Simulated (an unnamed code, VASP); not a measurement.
# SnO: VASP beside the unnamed code

```
Sn O
1.0
     3.80524    0.00000    0.00000
     0.00000    3.80524    0.00000
     0.00000    0.00000    4.75215
Sn O
2 2
Direct
  0.50000 0.00000 0.24246
  0.00000 0.50000 0.75754
  0.00000 0.00000 0.00000
  0.50000 0.50000 0.00000
```

Alike in both runs: functional PBEsol; k mesh 12 × 12 × 10; occupations gaussian, width 0.1 eV; no spin polarisation.

The unnamed code relaxed the structure, and its values are those at the end. VASP's run is a single point on that final structure, the one shown.

|  | VASP | unnamed code |
| --- | --- | --- |
| version | VASP 6.6.1 | unnamed code |
| potentials or method | VASP PAW PBE potentials, release 64 (Sn_d, O) | scalar-relativistic, plane waves, PAW |
| plane-wave cutoff (eV) | 520 | 420 |
| valence electrons in the cell | 40 | 40 |

The unnamed code gave:

| Property | Result |
| --- | --- |
| gap on the k mesh at the Fermi level (eV) | none |
| pressure (GPa) | 0.0 |
| rms of the force components (eV/Å) | 0.001 |

Q: Which values does VASP return?

A: gap on the k mesh at the Fermi level (eV): none; pressure (GPa): 0.2; rms of the force components (eV/Å): 0.035.

VASP's potentials were made for PBE, not for PBEsol. A gap of «none» marks a metal or a gap that the smearing closes.

Run times:

|  | VASP | unnamed code |
| --- | --- | --- |
| wall time | not given | 174 s |
| run on | 1 core | 1 thread |
| processor | Intel Xeon 6975P-C (Granite Rapids) | Intel Xeon Platinum 8259CL (Skylake/Cascade Lake) |
| launch command | `mpirun -np 1 vasp_std > vasp.out` | `dft run input.yaml --threads 1 --pin off --max-ram 2560MiB --backend cpu --events-out ev --progress --plain --runs-dir out` |

Each time is that of a single run on a shared host, so it is rough. The unnamed code's time covers its whole relaxation, of 8 steps. The unnamed code was a development build. These times show the scale of the cost.
